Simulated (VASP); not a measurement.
Wanted: the native input for a VASP 6.6.1 run.

- Task: single point
- Functional: r2SCAN
- Potentials or basis: VASP PAW PBE potentials, release 64 (W_sv, S)
- Cutoff: 550 eV
- k mesh: 12 × 12 × 2
- Occupations: fermi-dirac, width 0.02 eV
- Spin: non-collinear spin, zero start, spin-orbit coupling
- Starting moments: [[0.0, 0.0, 0.0], [0.0, 0.0, 0.0], [0.0, 0.0, 0.0], [0.0, 0.0, 0.0], [0.0, 0.0, 0.0], [0.0, 0.0, 0.0]] μB
- Dipole correction: no
- Further INCAR settings: ALGO = Normal; EDIFF = 1e-06; NBANDS = 68

Crystal: WS2.

```xyz
6
Lattice="3.1699 0.0000 0.0000 -1.5850 2.7453 0.0000 0.0000 0.0000 12.1163" Properties=species:S:1:pos:R:3 pbc="T T T"
W     0.0000    1.8302    3.0291
W     1.5850    0.9151    9.0873
S     1.5850    0.9151    4.5877
S     1.5850    0.9151    1.4705
S     0.0000    1.8302   10.6459
S     0.0000    1.8302    7.5286
```

This cell differs from its parent crystal: uniaxial z strain -3.0%.

These files were run (other wordings do the same):

POSCAR

```
WS2
1.0
    3.1699462934      0.0000000000      0.0000000000
   -1.5849731467      2.7452540187      0.0000000000
    0.0000000000      0.0000000000     12.1163384359
W S
2 4
Direct
    0.3333333333      0.6666666667      0.2500000000
    0.6666666667      0.3333333333      0.7500000000
    0.6666666667      0.3333333333      0.3786382076
    0.6666666667      0.3333333333      0.1213617924
    0.3333333333      0.6666666667      0.8786382076
    0.3333333333      0.6666666667      0.6213617924
```

INCAR.step1

```
SYSTEM = WS2
ALGO = Normal
EDIFF = 1E-5
ENCUT = 550
GGA = PE
GGA_COMPAT = .False.
ISMEAR = -1
KPAR = 4
LASPH = .True.
LCHARG = .False.
LMAXMIX = 4
LNONCOLLINEAR = .True.
LREAL = .False.
LSORBIT = .True.
LWAVE = .True.
MAGMOM = 0 0 0 0 0 0 0 0 0 0 0 0 0 0 0 0 0 0
NBANDS = 68
NELM = 200
PREC = Accurate
SIGMA = 0.02
```

INCAR.step2

```
SYSTEM = WS2
ALGO = Normal
EDIFF = 1E-6
ENCUT = 550
GGA_COMPAT = .False.
ISIF = 2
ISMEAR = -1
ISTART = 1
KPAR = 4
LASPH = .True.
LCHARG = .False.
LMAXMIX = 4
LMIXTAU = .True.
LNONCOLLINEAR = .True.
LORBIT = 11
LORBMOM = .True.
LREAL = .False.
LSORBIT = .True.
LWAVE = .False.
MAGMOM = 0 0 0 0 0 0 0 0 0 0 0 0 0 0 0 0 0 0
METAGGA = R2SCAN
NBANDS = 68
NELM = 200
PREC = Accurate
SIGMA = 0.02
```

KPOINTS

```
k-points
0
Gamma
  12 12 2
  0 0 0
```

Potentials or basis: VASP PAW PBE potentials, release 64 (W_sv, S).

Launch:

```sh
$ cat potpaw_PBE.64/W_sv/POTCAR potpaw_PBE.64/S/POTCAR > POTCAR
$ cp INCAR.step1 INCAR
$ mpirun -np 4 vasp_ncl > vasp.out
$ cp INCAR.step2 INCAR
$ mpirun -np 4 vasp_ncl > vasp.out
```

It gave:

| Quantity | Value |
| --- | --- |
| Pressure | 2.7 GPa |
| Largest force | 0.005 eV/Å |
| Net moment | 0.00 μB per cell |
| Valence electrons inside the program's atomic spheres | W 12.03; S 3.74 |

Caveat: the cell differs from its parent crystal (uniaxial z strain -3.0%); the PAW data sets were made with another functional, which shifts forces and pressure a little.

Run time: 20 min on 4 MPI ranks on Oxide Virtual Turin-like Processor, with other jobs on the host, peak memory 0.82 GiB a rank.
